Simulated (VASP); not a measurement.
# AlAs (R3m) in VASP: a series of runs

The runs below take AlAs through relaxation of the atoms, with PBEsol.

All numbers are computed with VASP 6.6.1; they aren't measurements. Logs are shortened: lines on timing, memory, paths and dates and some standing lists are left out, and cuts for length are marked.

### 1 The cell of the first run

It takes space group R3m (No. 160, trigonal). The conventional cell has a = 4.021 Å, b = 4.021 Å, c = 9.730 Å, α = 90.00°, β = 90.00°, γ = 120.00°. Within 3.2 Å of Al (site symmetry 3m) lie 4 As at 2.45 Å. Within 3.2 Å of As (site symmetry 3m) lie 4 Al at 2.45 Å.

### 2 Relaxation of the atoms, PBEsol (strained cell)

INCAR

```
ALGO     = Normal         # electronic algorithm
EDIFF    = 1E-7           # SCF threshold, eV
EDIFFG   = -0.002         # ionic threshold
ENCUT    = 450            # plane-wave cutoff, eV
GGA      = PS             # functional
GGA_COMPAT= False        
IBRION   = 2              # ionic algorithm
ISIF     = 2              # what is computed and relaxed
ISMEAR   = 0              # smearing method
LASPH    = True           # aspherical terms in the spheres
LCHARG   = False          # write CHGCAR
LREAL    = False          # projectors in reciprocal space
LWAVE    = False          # write WAVECAR
NELM     = 120            # most SCF steps
NELMIN   = 4            
NSW      = 60             # ionic steps
PREC     = Accurate       # precision mode
SIGMA    = 0.02           # smearing width, eV
```

KPOINTS

```
k-points
0
Gamma
  9 9 9
```

POSCAR

```
AlAs
1.0
   -0.0229224524      2.8203872575      2.8203872575
    2.8203872575     -0.0229224524      2.8203872575
    2.8203872575      2.8203872575     -0.0229224524
Al As
1 1
Direct
   -0.0006548779     -0.0006548779     -0.0006548779
    0.2506548779      0.2506548779      0.2506548779
```

Potentials or basis: VASP PAW PBE potentials, release 64 (Al, As).

Started as:

```bash
> cat potpaw_PBE.64/Al/POTCAR potpaw_PBE.64/As/POTCAR > POTCAR
> mpirun -np 1 vasp_std > vasp.out
```

OUTCAR:

```text
EDIFF = 1E-7
   EDIFFG = -0.002
   ENCUT = 450
   GGA = PS
   IBRION = 2
   ISIF = 2
   ISMEAR = 0
   LASPH = True
   LREAL = False
   NELM = 120
   NELMIN = 4
   NSW = 60
   PREC = Accurate

 ion  position               nearest neighbor table
   1  0.999  0.999  0.999-   2 2.45   2 2.45   2 2.45   2 2.45
   2  0.251  0.251  0.251-   1 2.45   1 2.45   1 2.45   1 2.45

  LATTYP: Found a trigonal (rhomboedric) cell.
 ALAT       =     3.9886957772
 COS(alpha) =     0.4918563421

  Lattice vectors:

 A1 = (  -0.0229224524,   2.8203872575,   2.8203872575)
 A2 = (   2.8203872575,  -0.0229224524,   2.8203872575)
 A3 = (   2.8203872575,   2.8203872575,  -0.0229224524)

Analysis of symmetry for initial positions (statically):
=====================================================================
 Subroutine PRICEL returns:
 Original cell was already a primitive cell.

 Routine SETGRP: Setting up the symmetry group for a
 trigonal (rhombohedral) supercell.

 Subroutine GETGRP returns: Found  6 space group operations
 (whereof  6 operations were pure point group operations)
 out of a pool of 12 trial point group operations.

The static configuration has the point symmetry C_3v.

Analysis of symmetry for dynamics (positions and initial velocities):
=====================================================================
 Subroutine PRICEL returns:
 Original cell was already a primitive cell.

 Routine SETGRP: Setting up the symmetry group for a
 trigonal (rhombohedral) supercell.

 Subroutine GETGRP returns: Found  6 space group operations
 (whereof  6 operations were pure point group operations)
 out of a pool of 12 trial point group operations.

The dynamic configuration has the point symmetry C_3v.

 Subroutine INISYM returns: Found  6 space group operations
 (whereof  6 operations are pure point group operations),
 and found     1 'primitive' translations

----------------------------------------------------------------------------------------

                                     Primitive cell

  volume of cell :      45.4170

  direct lattice vectors                    reciprocal lattice vectors
    -0.022922452  2.820387258  2.820387258    -0.175133878  0.176568927  0.176568927
     2.820387258 -0.022922452  2.820387258     0.176568927 -0.175133878  0.176568927
     2.820387258  2.820387258 -0.022922452     0.176568927  0.176568927 -0.175133878

  length of vectors
     3.988695777  3.988695777  3.988695777     0.305000077  0.305000077  0.305000077

  position of ions in fractional coordinates (direct lattice)
     0.999345122  0.999345122  0.999345122
     0.250654878  0.250654878  0.250654878

  ion indices of the primitive-cell ions
   primitive index   ion index
                 1           1
                 2           2

----------------------------------------------------------------------------------------

 KPOINTS: k-points

Automatic generation of k-mesh.
 Grid dimensions read from file:
 generate k-points for:    9    9    9

 Generating k-lattice:

  Cartesian coordinates                     Fractional coordinates (reciprocal lattice)
    -0.019459320  0.019618770  0.019618770     0.111111111 -0.000000000 -0.000000000
     0.019618770 -0.019459320  0.019618770    -0.000000000  0.111111111 -0.000000000
     0.019618770  0.019618770 -0.019459320    -0.000000000 -0.000000000  0.111111111

  Length of vectors
     0.033888897  0.033888897  0.033888897

  Shift w.r.t. Gamma in fractional coordinates (k-lattice)
     0.000000000  0.000000000  0.000000000

 Subroutine IBZKPT returns following result:
 ===========================================

 Found     85 irreducible k-points:

 Following reciprocal coordinates:
            Coordinates               Weight
  0.000000  0.000000  0.000000      1.000000
  0.111111 -0.000000 -0.000000      6.000000
  0.222222  0.000000  0.000000      6.000000
  0.333333  0.000000 -0.000000      6.000000
  0.444444  0.000000  0.000000      6.000000
  0.111111  0.111111 -0.000000      6.000000
[... 16 lines left out ...]
 -0.333333  0.333333  0.000000      6.000000
  0.444444  0.444444 -0.000000      6.000000
 [... further k-points ...]
   k-points           NKPTS =     85   k-points in BZ     NKDIM =     85   number of bands    NBANDS=      8
   number of dos      NEDOS =    301   number of ions     NIONS =      2
   total plane-waves  NPLWV =  21952
   dimension x,y,z NGX =    28 NGY =   28 NGZ =   28
   dimension x,y,z NGXF=    56 NGYF=   56 NGZF=   56
   ions per type =               1   1
   NGX,Y,Z   is equivalent  to a cutoff of  11.67, 11.67, 11.67 a.u.
   NGXF,Y,Z  is equivalent  to a cutoff of  23.34, 23.34, 23.34 a.u.
 SYSTEM =  unknown system
   PREC   = accura    normal or accurate (medium, high low for compatibility)
   ISTART =      0    job   : 0-new  1-cont  2-samecut
   ICHARG =      2    charge: 1-file 2-atom 10-const
   ISPIN  =      1    spin polarized calculation?
   LNONCOLLINEAR =      F non collinear calculations
   LSORBIT =      F    spin-orbit coupling
   LASPH  =      T    aspherical Exc in radial PAW
   ENCUT  =  450.0 eV  33.07 Ry    5.75 a.u.   6.90  6.90  6.90*2*pi/ulx,y,z
   NELM   =    120;   NELMIN=  4; NELMDL= -5     # of ELM steps
   EDIFF  = 0.1E-06   stopping-criterion for ELM
   LREAL  =      F    real-space projection
   EDIFFG = -.2E-02   stopping-criterion for IOM
   NSW    =     60    number of steps for IOM
   IBRION =      2    ionic relax: 0-MD 1-quasi-New 2-CG
   NFREE  =      1    steps in history (QN), initial steepest desc. (CG)
   ISIF   =      2    stress and relaxation
   ISYM   =      2    0-nonsym 1-usesym 2-fastsym
   POTIM  = 0.5000    time-step for ionic-motion
   TEBEG  =    0.0;   TEEND  =   0.0 temperature during run
   PSTRESS=    0.0 pullay stress
   NELECT =       8.0000    total number of electrons
   NUPDOWN=      -1.0000    fix difference up-down
   EMIN   =  10.00;   EMAX   =-10.00  energy-range for DOS
   EFERMI =   0.00;   METHOD = LEGACY
   ISMEAR =     0;   SIGMA  =   0.02  broadening in eV -4-tet -1-fermi 0-gaus
   EFERMI_NEDOS =   21; number of points for ismear=-14 and -15
   IALGO  =     38    algorithm
   IMIX   =      4    mixing-type and parameters
     AMIX     =   0.40;   BMIX     =  1.00
     AMIX_MAG =   1.60;   BMIX_MAG =  1.00
  volume/ion in A,a.u.               =      22.71       153.24
  Fermi-wavevector in a.u.,A,eV,Ry     =   0.917696  1.734193 11.458352  0.842165
  Thomas-Fermi vector in A             =   2.042693
   LORBIT       =      0    0 simple, 1 ext, 2 COOP (PROOUT), +10 PAW based schemes
   GGA     = PS    functional components
   LHFCALC =     F    Hartree Fock is set to
   AEXX    =    0.0000 exact exchange contribution
   IVDW    =     0    specifies the selected vdW correction
   LEPSILON=     F    determine dielectric tensor
   LRPA    =     F    only Hartree local field effects (RPA)
 conjugate gradient relaxation of ions
 non-spin polarized calculation
 Gauss-broadening in eV      SIGMA  =   0.02
  energy-cutoff  :      450.00
  volume of cell :       45.42
 maximum number of plane-waves:      1002
   NGX = 13   NGY = 13   NGZ = 13

 number of electron       7.9999999 magnetization

 Free energy of the ion-electron system (eV)
  ---------------------------------------------------
  ext. energy  EPLUGINS =         0.00000000
  ---------------------------------------------------
  free energy    TOTEN  =       -10.06333536 eV

  energy without entropy =      -10.06333536  energy(sigma->0) =      -10.06333536

 E-fermi :   3.9754     XC(G=0):  -9.1902

 val. band max:        3.8588379650   @ k =   0.0000   0.0000   0.0000
 cond. band min:       5.1768028255   @ k =   0.4444   0.4444  -0.0000
 fundamental gap:      1.3179648605
 Fermi energy:         3.9754262415

 k-point     1 :       0.0000    0.0000    0.0000
  band No.  band energies     occupation
      1      -8.0897      2.00000
      2       3.7545      2.00000
      3       3.7545      2.00000
      4       3.8588      2.00000
      5       5.7511      0.00000
      6       8.0049      0.00000
      7       8.0049      0.00000
      8       8.1489      0.00000

 k-point     2 :       0.1111   -0.0000   -0.0000
  band No.  band energies     occupation
      1      -7.9691      2.00000
      2       2.5426      2.00000
      3       3.6284      2.00000
      4       3.7158      2.00000
      5       6.4785      0.00000
      6       8.2361      0.00000
      7       8.2804      0.00000
      8       8.3648      0.00000

 k-point     3 :       0.2222    0.0000    0.0000
  band No.  band energies     occupation
      1      -7.6278      2.00000
      2       0.7769      2.00000
      3       3.3599      2.00000
      4       3.4342      2.00000
      5       6.4532      0.00000
      6       8.6018      0.00000
      7       8.6893      0.00000
      8       9.7181      0.00000

 k-point     4 :       0.3333    0.0000   -0.0000
  band No.  band energies     occupation
      1      -7.1478      2.00000
      2      -0.7421      2.00000
      3       3.1133      2.00000
      4       3.1757      2.00000
      5       6.1240      0.00000
      6       8.5941      0.00000
      7       8.6576      0.00000
      8      11.1600      0.00000

 k-point     5 :       0.4444    0.0000    0.0000
  band No.  band energies     occupation
      1      -6.7424      2.00000
      2      -1.6849      2.00000
      3       2.9752      2.00000
      4       3.0307      2.00000
      5       5.9249      0.00000
      6       8.4379      0.00000
      7       8.4975      0.00000
      8      11.3974      0.00000

 k-point     6 :       0.1111    0.1111   -0.0000
  band No.  band energies     occupation
      1      -7.9275      2.00000
      2       2.5981      2.00000
      3       3.3382      2.00000
      4       3.4179      2.00000
      5       6.9856      0.00000
      6       7.5062      0.00000
      7       8.6686      0.00000
      8       8.7517      0.00000

 k-point     7 :       0.2222    0.1111    0.0000
  band No.  band energies     occupation
      1      -7.6574      2.00000
      2       1.2312      2.00000
      3       3.0525      2.00000
      4       3.1115      2.00000
      5       7.1703      0.00000
      6       7.6996      0.00000
      7       9.2714      0.00000
      8       9.3589      0.00000
[... 133 lines left out ...]
 k-point    20 :       0.3333    0.3333    0.0000
  band No.  band energies     occupation
      1      -6.8011      2.00000
      2      -0.5099      2.00000
      3       1.9421      2.00000
      4       2.0362      2.00000
      5       5.6870      0.00000
      6       6.7094      0.00000
      7      11.9106      0.00000
      8      11.9113      0.00000

 k-point    21 :       0.4444    0.3333    0.0000
  band No.  band energies     occupation
      1      -6.4422      2.00000
      2      -1.1157      2.00000
      3       1.3649      2.00000
      4       1.8980      2.00000
      5       5.7325      0.00000
      6       6.8122      0.00000
      7      11.8322      0.00000
      8      12.2300      0.00000

 k-point    22 :      -0.4444    0.3333    0.0000
  band No.  band energies     occupation
      1      -6.2043      2.00000
      2      -1.3903      2.00000
      3       0.5663      2.00000
      4       1.9884      2.00000
      5       5.9425      0.00000
      6       8.1788      0.00000
      7      11.5227      0.00000
      8      11.8438      0.00000

 k-point    23 :      -0.3333    0.3333    0.0000
  band No.  band energies     occupation
      1      -6.2638      2.00000
      2      -1.2759      2.00000
      3       0.2231      2.00000
      4       2.2894      2.00000
      5       6.3453      0.00000
      6       9.9806      0.00000
      7      11.0533      0.00000
      8      11.3403      0.00000

 k-point    24 :       0.4444    0.4444   -0.0000
  band No.  band energies     occupation
      1      -6.2140      2.00000
      2      -1.4999      2.00000
      3       1.6016      2.00000
      4       1.6985      2.00000
      5       5.1768      0.00000
      6       6.0869      0.00000
      7      13.6180      0.00000
      8      13.6447      0.00000

 [... further k-points ...]

------------------------ aborting loop because EDIFF is reached ----------------------------------------

  FORCE on cell =-STRESS in cart. coord.  units (eV):
  Direction    XX          YY          ZZ          XY          YZ          ZX
  --------------------------------------------------------------------------------------
  -------------------------------------------------------------------------------------
  Total        0.1974090      0.1974090      0.1974090      0.1166269      0.1166269      0.1166269
  in kB        6.9640024      6.9640024      6.9640024      4.1142501      4.1142501      4.1142501
  external PRESSURE =       6.9640024 kB  Pullay stress =       0.0000000 kB

 VOLUME and BASIS-vectors are now :
 -----------------------------------------------------------------------------
  energy-cutoff  :      450.00
  volume of cell :       45.42
      direct lattice vectors                 reciprocal lattice vectors
    -0.022922452  2.820387258  2.820387258    -0.175133878  0.176568927  0.176568927
     2.820387258 -0.022922452  2.820387258     0.176568927 -0.175133878  0.176568927
     2.820387258  2.820387258 -0.022922452     0.176568927  0.176568927 -0.175133878

 POSITION                                       TOTAL-FORCE (eV/Angst)
 -----------------------------------------------------------------------------------
      5.61417      5.61417      5.61417         0.001000      0.001000      0.001000
      1.40814      1.40814      1.40814        -0.001000     -0.001000     -0.001000
 -----------------------------------------------------------------------------------
    total drift:                                0.000021      0.000021      0.000021

  FREE ENERGIE OF THE ION-ELECTRON SYSTEM (eV)
  ---------------------------------------------------
  free  energy   TOTEN  =       -10.0633353623 eV

  energy  without entropy=      -10.0633353623  energy(sigma->0) =      -10.06333536

 reached required accuracy - stopping structural energy minimisation
```

Wall time 35 s (1 thread of AMD EPYC 7R13, shared host); peak memory 0.14 GiB.

What came out:

```yaml
Free_energy: -10.0633 eV
Pressure_after_relaxing: 0.7 GPa
Band_gap_on_the_k_mesh: 1.32 eV (least direct gap 1.89 eV)
```

Stress tensor (GPa, compression positive):
```
0.70 0.41 0.41
0.41 0.70 0.41
0.41 0.41 0.70
```

Final structure:
```yaml
crystal:
  lattice:
    - [-0.02292, 2.82039, 2.82039]
    - [2.82039, -0.02292, 2.82039]
    - [2.82039, 2.82039, -0.02292]
  atoms:
    - { symbol: Al, position: [0.99935, 0.99935, 0.99935] }
    - { symbol: As, position: [0.25065, 0.25065, 0.25065] }
```

Caveat: the cell differs from its parent crystal (strained cell); the relaxation stopped at its first step, so nothing moved; the PAW data sets were made with another functional, which shifts forces and pressure a little; an odd mesh through Γ misses points on the zone boundary, where band edges can lie.

[end of part 1 of 2]
